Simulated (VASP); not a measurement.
# Re2F (P4/nmm) in VASP: further runs

Re2F is run at these levels: PBE; tasks: single point, relaxation of cell and atoms.

Everything below comes from runs of VASP 6.6.1. Logs are shortened: lines on timing, memory, paths and dates and some standing lists are left out, and cuts for length are marked.

### 1 The cell of the first run

The structure is tetragonal, space group P4/nmm (No. 129). Conventional cell: a = 4.043 Å, b = 4.043 Å, c = 7.273 Å, α = 90.00°, β = 90.00°, γ = 90.00°. Within 3.3 Å of Re (site symmetry -4m2) lie 8 Re at 2.51 to 2.86 Å. Within 2.6 Å of Re (site symmetry 4mm) lie 1 F at 1.88 Å and 4 Re at 2.51 Å. F (site symmetry 4mm) has 1 Re at 1.88 Å within 2.5 Å.

### 2 Single point, PBE

INCAR reads:

```
SYSTEM = Re2F
PREC = Accurate ; ENCUT = 520
EDIFF = 1E-7 ; ISMEAR = 0
SIGMA = 0.1 ; LREAL = .FALSE.
LASPH = .TRUE. ; NELM = 100
ALGO = Normal ; ISIF = 2
LWAVE = .FALSE. ; LCHARG = .FALSE.
GGA = PE ; NBANDS = 30
```

KPOINTS reads:

```
regular mesh
0
G
  6 6 4
  0 0 0
```

POSCAR reads:

```
Re2F
1.0
    4.0429484416      0.0000000000      0.0000000000
    0.0000000000      4.0429484416      0.0000000000
    0.0000000000      0.0000000000      7.2733626634
Re F
4 2
Direct
    0.0000000000      0.0000000000      0.0000000000
    0.5000000000      0.5000000000      0.0000000000
    0.0000000000      0.5000000000      0.2041432394
    0.5000000000      0.0000000000      0.7958567606
    0.0000000000      0.5000000000      0.4620721907
    0.5000000000      0.0000000000      0.5379278093
```

Potentials or basis: VASP PAW PBE potentials, release 64 (Re, F).

On the command line:

```sh
$ cat potpaw_PBE.64/Re/POTCAR potpaw_PBE.64/F/POTCAR > POTCAR
$ mpirun -np 1 vasp_std > vasp.out
```

OUTCAR:

```text
SYSTEM = Re2F
   PREC = Accurate
   ENCUT = 520
   EDIFF = 1E-7
   ISMEAR = 0
   LREAL = .FALSE.
   LASPH = .TRUE.
   NELM = 100
   ISIF = 2
   GGA = PE

 ion  position               nearest neighbor table
   1  0.000  0.000  0.000-   3 2.51   4 2.51   3 2.51   4 2.51   2 2.86   2 2.86   2 2.86   2 2.86

   2  0.500  0.500  0.000-   3 2.51   4 2.51   4 2.51   3 2.51   1 2.86   1 2.86   1 2.86   1 2.86

   3  0.000  0.500  0.204-   5 1.88   2 2.51   1 2.51   1 2.51   2 2.51
   4  0.500  0.000  0.796-   6 1.88   2 2.51   1 2.51   2 2.51   1 2.51
   5  0.000  0.500  0.462-   3 1.88
   6  0.500  0.000  0.538-   4 1.88

  LATTYP: Found a simple tetragonal cell.
 ALAT       =     4.0429484416
 C/A-ratio  =     1.7990243429

  Lattice vectors:

 A1 = (   4.0429484416,   0.0000000000,   0.0000000000)
 A2 = (   0.0000000000,   4.0429484416,   0.0000000000)
 A3 = (   0.0000000000,   0.0000000000,   7.2733626634)

Analysis of symmetry for initial positions (statically):
=====================================================================
 Subroutine PRICEL returns:
 Original cell was already a primitive cell.

 Routine SETGRP: Setting up the symmetry group for a
 simple tetragonal supercell.

 Subroutine GETGRP returns: Found 16 space group operations
 (whereof  8 operations were pure point group operations)
 out of a pool of 16 trial point group operations.

The static configuration has the point symmetry D_2d.
 The point group associated with its full space group is D_4h.

Analysis of symmetry for dynamics (positions and initial velocities):
=====================================================================
 Subroutine PRICEL returns:
 Original cell was already a primitive cell.

 Routine SETGRP: Setting up the symmetry group for a
 simple tetragonal supercell.

 Subroutine GETGRP returns: Found 16 space group operations
 (whereof  8 operations were pure point group operations)
 out of a pool of 16 trial point group operations.

The dynamic configuration has the point symmetry D_2d.
 The point group associated with its full space group is D_4h.

 Subroutine INISYM returns: Found 16 space group operations
 (whereof  8 operations are pure point group operations),
 and found     1 'primitive' translations

----------------------------------------------------------------------------------------

                                     Primitive cell

  volume of cell :     118.8863

  direct lattice vectors                    reciprocal lattice vectors
     4.042948442  0.000000000  0.000000000     0.247344238  0.000000000  0.000000000
     0.000000000  4.042948442  0.000000000     0.000000000  0.247344238  0.000000000
     0.000000000  0.000000000  7.273362663     0.000000000  0.000000000  0.137487988

  length of vectors
     4.042948442  4.042948442  7.273362663     0.247344238  0.247344238  0.137487988

  position of ions in fractional coordinates (direct lattice)
     0.000000000  0.000000000  0.000000000
     0.500000000  0.500000000  0.000000000
     0.000000000  0.500000000  0.204143239
     0.500000000  0.000000000  0.795856761
     0.000000000  0.500000000  0.462072191
     0.500000000  0.000000000  0.537927809

  ion indices of the primitive-cell ions
   primitive index   ion index
                 1           1
                 2           2
                 3           3
                 4           4
                 5           5
                 6           6

----------------------------------------------------------------------------------------

 KPOINTS: regular mesh

Automatic generation of k-mesh.
 Grid dimensions read from file:
 generate k-points for:    6    6    4

 Generating k-lattice:

  Cartesian coordinates                     Fractional coordinates (reciprocal lattice)
     0.041224040  0.000000000  0.000000000     0.166666667  0.000000000  0.000000000
     0.000000000  0.041224040  0.000000000     0.000000000  0.166666667  0.000000000
     0.000000000  0.000000000  0.034371997     0.000000000  0.000000000  0.250000000

  Length of vectors
     0.041224040  0.041224040  0.034371997

  Shift w.r.t. Gamma in fractional coordinates (k-lattice)
     0.000000000  0.000000000  0.000000000

 Subroutine IBZKPT returns following result:
 ===========================================

 Found     30 irreducible k-points:

 Following reciprocal coordinates:
            Coordinates               Weight
  0.000000  0.000000  0.000000      1.000000
  0.166667  0.000000  0.000000      4.000000
  0.333333  0.000000  0.000000      4.000000
  0.500000  0.000000  0.000000      2.000000
  0.166667  0.166667  0.000000      4.000000
  0.333333  0.166667  0.000000      8.000000
[... 16 lines left out ...]
  0.333333  0.000000  0.500000      4.000000
  0.500000  0.000000  0.500000      2.000000
 [... further k-points ...]
   k-points           NKPTS =     30   k-points in BZ     NKDIM =     30   number of bands    NBANDS=     30
   number of dos      NEDOS =    301   number of ions     NIONS =      6
   total plane-waves  NPLWV =  48600
   dimension x,y,z NGX =    30 NGY =   30 NGZ =   54
   dimension x,y,z NGXF=    60 NGYF=   60 NGZF=  108
   ions per type =               4   2
   NGX,Y,Z   is equivalent  to a cutoff of  12.34, 12.34, 12.34 a.u.
   NGXF,Y,Z  is equivalent  to a cutoff of  24.67, 24.67, 24.69 a.u.
 SYSTEM =  Re2F
   PREC   = accura    normal or accurate (medium, high low for compatibility)
   ISTART =      0    job   : 0-new  1-cont  2-samecut
   ICHARG =      2    charge: 1-file 2-atom 10-const
   ISPIN  =      1    spin polarized calculation?
   LNONCOLLINEAR =      F non collinear calculations
   LSORBIT =      F    spin-orbit coupling
   LASPH  =      T    aspherical Exc in radial PAW
   ENCUT  =  520.0 eV  38.22 Ry    6.18 a.u.   7.52  7.52 13.52*2*pi/ulx,y,z
   NELM   =    100;   NELMIN=  2; NELMDL= -5     # of ELM steps
   EDIFF  = 0.1E-06   stopping-criterion for ELM
   LREAL  =      F    real-space projection
   EDIFFG = 0.1E-05   stopping-criterion for IOM
   NSW    =      0    number of steps for IOM
   IBRION =     -1    ionic relax: 0-MD 1-quasi-New 2-CG
   NFREE  =      0    steps in history (QN), initial steepest desc. (CG)
   ISIF   =      2    stress and relaxation
   ISYM   =      2    0-nonsym 1-usesym 2-fastsym
   POTIM  = 0.5000    time-step for ionic-motion
   TEBEG  =    0.0;   TEEND  =   0.0 temperature during run
   PSTRESS=    0.0 pullay stress
   NELECT =      42.0000    total number of electrons
   NUPDOWN=      -1.0000    fix difference up-down
   EMIN   =  10.00;   EMAX   =-10.00  energy-range for DOS
   EFERMI =   0.00;   METHOD = LEGACY
   ISMEAR =     0;   SIGMA  =   0.10  broadening in eV -4-tet -1-fermi 0-gaus
   EFERMI_NEDOS =   21; number of points for ismear=-14 and -15
   IALGO  =     38    algorithm
   IMIX   =      4    mixing-type and parameters
     AMIX     =   0.40;   BMIX     =  1.00
     AMIX_MAG =   1.60;   BMIX_MAG =  1.00
  volume/ion in A,a.u.               =      19.81       133.71
  Fermi-wavevector in a.u.,A,eV,Ry     =   1.157304  2.186987 18.222991  1.339352
  Thomas-Fermi vector in A             =   2.293916
   LORBIT       =      0    0 simple, 1 ext, 2 COOP (PROOUT), +10 PAW based schemes
   GGA     = PE    functional components
   LHFCALC =     F    Hartree Fock is set to
   AEXX    =    0.0000 exact exchange contribution
   IVDW    =     0    specifies the selected vdW correction
   LEPSILON=     F    determine dielectric tensor
   LRPA    =     F    only Hartree local field effects (RPA)
 non-spin polarized calculation
 Gauss-broadening in eV      SIGMA  =   0.10
  energy-cutoff  :      520.00
  volume of cell :      118.89
 maximum number of plane-waves:      3235
   NGX = 15   NGY = 15   NGZ = 27

 number of electron      41.9999967 magnetization

 Free energy of the ion-electron system (eV)
  ---------------------------------------------------
  ext. energy  EPLUGINS =         0.00000000
  ---------------------------------------------------
  free energy    TOTEN  =       -55.76798673 eV

  energy without entropy =      -55.72248880  energy(sigma->0) =      -55.74523777

 E-fermi :   2.8917     XC(G=0): -10.0409

 val. band max:        2.8703614414   @ k =   0.5000   0.3333   0.5000
 cond. band min:       2.8935528093   @ k =   0.5000   0.3333   0.2500
 fundamental gap:      0.0231913680
 Fermi energy:         2.8916966271

 k-point     1 :       0.0000    0.0000    0.0000
  band No.  band energies     occupation
      1     -21.4177      2.00000
      2     -21.1564      2.00000
      3      -5.2148      2.00000
      4      -4.3848      2.00000
      5      -3.6770      2.00000
      6      -3.0577      2.00000
[... 22 lines left out ...]
     29       6.5287      0.00000
     30       7.1859      0.00000

 k-point     2 :       0.1667    0.0000    0.0000
  band No.  band energies     occupation
      1     -21.3992      2.00000
      2     -21.1727      2.00000
      3      -4.9447      2.00000
      4      -4.3213      2.00000
      5      -3.5902      2.00000
      6      -3.0829      2.00000
[... 22 lines left out ...]
     29       6.3461      0.00000
     30       6.9651      0.00000

 k-point     3 :       0.3333    0.0000    0.0000
  band No.  band energies     occupation
      1     -21.3492      2.00000
      2     -21.2182      2.00000
      3      -4.4065      2.00000
      4      -4.2085      2.00000
      5      -3.1533      2.00000
      6      -3.0431      2.00000
[... 22 lines left out ...]
     29       5.5684      0.00000
     30       5.7923      0.00000

 k-point     4 :       0.5000    0.0000    0.0000
  band No.  band energies     occupation
      1     -21.2827      2.00000
      2     -21.2827      2.00000
      3      -4.1826      2.00000
      4      -4.1826      2.00000
      5      -2.8798      2.00000
      6      -2.8798      2.00000
[... 616 lines left out ...]
     29       6.1795      0.00000
     30       6.3467      0.00000

 k-point    23 :       0.3333    0.0000    0.5000
  band No.  band energies     occupation
      1     -21.3487      2.00000
      2     -21.2184      2.00000
      3      -4.5675      2.00000
      4      -4.1801      2.00000
      5      -3.3106      2.00000
      6      -2.9411      2.00000
[... 22 lines left out ...]
     29       5.5844      0.00000
     30       5.7676      0.00000

 k-point    24 :       0.5000    0.0000    0.5000
  band No.  band energies     occupation
      1     -21.2825      2.00000
      2     -21.2825      2.00000
      3      -4.2161      2.00000
      4      -4.2161      2.00000
      5      -2.9911      2.00000
      6      -2.9911      2.00000
[... 22 lines left out ...]
     29       5.3648      0.00000
     30       5.3648      0.00000

 [... further k-points ...]

------------------------ aborting loop because EDIFF is reached ----------------------------------------

  FORCE on cell =-STRESS in cart. coord.  units (eV):
  Direction    XX          YY          ZZ          XY          YZ          ZX
  --------------------------------------------------------------------------------------
  -------------------------------------------------------------------------------------
  Total       -0.8217433     -0.8217433      1.0725218      0.0000000     -0.0000000      0.0000000
  in kB      -11.0742695    -11.0742695     14.4539005      0.0000000     -0.0000000      0.0000000
  external PRESSURE =      -2.5648795 kB  Pullay stress =       0.0000000 kB

 VOLUME and BASIS-vectors are now :
 -----------------------------------------------------------------------------
  energy-cutoff  :      520.00
  volume of cell :      118.89
      direct lattice vectors                 reciprocal lattice vectors
     4.042948442  0.000000000  0.000000000     0.247344238  0.000000000  0.000000000
     0.000000000  4.042948442  0.000000000     0.000000000  0.247344238  0.000000000
     0.000000000  0.000000000  7.273362663     0.000000000  0.000000000  0.137487988

 POSITION                                       TOTAL-FORCE (eV/Angst)
 -----------------------------------------------------------------------------------
      0.00000      0.00000      0.00000         0.000000      0.000000     -0.000000
      2.02147      2.02147      0.00000         0.000000      0.000000     -0.000000
      0.00000      2.02147      1.48481         0.000000      0.000000     -0.723628
      2.02147      0.00000      5.78855         0.000000     -0.000000      0.723628
      0.00000      2.02147      3.36082         0.000000      0.000000      0.475954
      2.02147      0.00000      3.91254        -0.000000      0.000000     -0.475954
 -----------------------------------------------------------------------------------
    total drift:                                0.000000      0.000000      0.000000

  FREE ENERGIE OF THE ION-ELECTRON SYSTEM (eV)
  ---------------------------------------------------
  free  energy   TOTEN  =       -55.7679867304 eV

  energy  without entropy=      -55.7224888028  energy(sigma->0) =      -55.74523777
```

It took 2.3 min on 1 thread of Oxide Virtual Turin-like, shared host; peak memory 0.22 GiB.

What came out:

- Free energy: -55.7680 eV
- Pressure: -0.3 GPa
- Largest force: 0.724 eV/Å
- Band gap on the k mesh: zero (bands 21 and 22 overlap by 1.03 eV)

Forces in eV/Å, atoms in the order of the input:
```
Re   0.000  0.000  0.000
Re   0.000  0.000  0.000
Re   0.000  0.000 -0.724
Re   0.000  0.000  0.724
F    0.000  0.000  0.476
F    0.000  0.000 -0.476
```

Caveat: spin-orbit coupling is left out, which moves the levels of the heavy elements.

[end of part 1 of 2]

The gap in the log of VASP goes by the Fermi energy; the results here count the filled bands.